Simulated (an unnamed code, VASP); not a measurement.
## C in VASP and in the unnamed code

INCAR

```
SYSTEM = C
ALGO     = Normal         ! electronic algorithm
EDIFF    = 1E-6           ! SCF threshold, eV
ENCUT    = 520            ! plane-wave cutoff, eV
GGA      = PS             ! functional
ISIF     = 2              ! what is computed and relaxed
ISMEAR   = 0              ! smearing method
LASPH    = .True.         ! aspherical terms in the spheres
LCHARG   = .False.        ! write CHGCAR
LREAL    = .False.        ! projectors in reciprocal space
LWAVE    = .False.        ! write WAVECAR
NBANDS   = 31             ! bands
NELM     = 100            ! most SCF steps
PREC     = Accurate       ! precision mode
SIGMA    = 0.05           ! smearing width, eV
```

The input KPOINTS:

```
k-points
0
Gamma
  12 12 12
  0 0 0
```

Contents of POSCAR:

```
C
1.0
    1.2534231687      0.7236642039     10.3165783492
   -1.2534231687      0.7236642039     10.3165783492
    0.0000000000     -1.4473284077     10.3165783492
C
10
Direct
    0.0248215789      0.0248215789      0.0248215789
    0.9751784211      0.9751784211      0.9751784211
    0.1086886328      0.1086886328      0.1086886328
    0.8913113672      0.8913113672      0.8913113672
    0.1583653670      0.1583653670      0.1583653670
    0.8416346330      0.8416346330      0.8416346330
    0.3748636560      0.3748636560      0.3748636560
    0.6251363440      0.6251363440      0.6251363440
    0.4253184939      0.4253184939      0.4253184939
    0.5746815061      0.5746815061      0.5746815061
```

Input for the unnamed code:

```yaml
crystal:
  lattice:
    - [1.2534231687, 0.7236642039, 10.3165783492]
    - [-1.2534231687, 0.7236642039, 10.3165783492]
    - [0.0, -1.4473284077, 10.3165783492]
  atoms:
    - { symbol: C, position: [0.0248215789, 0.0248215789, 0.0248215789] }
    - { symbol: C, position: [0.9751784211, 0.9751784211, 0.9751784211] }
    - { symbol: C, position: [0.1086886328, 0.1086886328, 0.1086886328] }
    - { symbol: C, position: [0.8913113672, 0.8913113672, 0.8913113672] }
    - { symbol: C, position: [0.158365367, 0.158365367, 0.158365367] }
    - { symbol: C, position: [0.841634633, 0.841634633, 0.841634633] }
    - { symbol: C, position: [0.374863656, 0.374863656, 0.374863656] }
    - { symbol: C, position: [0.625136344, 0.625136344, 0.625136344] }
    - { symbol: C, position: [0.4253184939, 0.4253184939, 0.4253184939] }
    - { symbol: C, position: [0.5746815061, 0.5746815061, 0.5746815061] }
basis:
  ecutwfc: 420
kpoints:
  mp_grid: { grid: [12, 12, 12] }
hamiltonian:
  xc: pbesol
scf:
  occupations: { method: gaussian, width: 0.05 }
output:
  forces: true
  stress: true
  eigenvalues: true
  write_density: true
  write_potential: true
  elf: true
  volumetric_format: npy
```

Alike in both runs: task single point; functional PBEsol; k mesh 12 × 12 × 12; occupations gaussian, width 0.05 eV; no spin polarisation.

|  | VASP | unnamed code |
| --- | --- | --- |
| version | VASP 6.6.1 | unnamed code |
| potentials or method | VASP PAW PBE potentials, release 64 (C) | scalar-relativistic, plane waves, PAW |
| plane-wave cutoff (eV) | 520 | 420 |
| valence electrons in the cell | 40 | 40 |

```tsv
	VASP	unnamed code	unnamed code less VASP
gap on the k mesh at the Fermi level (eV)	4.38	4.38	+0.006
least direct gap on the mesh (eV)	5.32	5.32	+0.003
pressure (GPa)	1.1	0.0	-1.10
```

VASP's potentials were made for PBE, not for PBEsol.

How long it took:

- unnamed code: 21 s of wall time on 2 threads of an Intel Xeon at 2.7 GHz, started by `dft run input.yaml --threads 2 --pin off --max-ram 5120MiB --backend cpu --events-out ev --progress --plain --runs-dir out`.

Each run was timed once on a host shared with other jobs, which can slow it. A run may also have computed things that aren't shown. The unnamed code was a development build. These times show the scale of the cost.
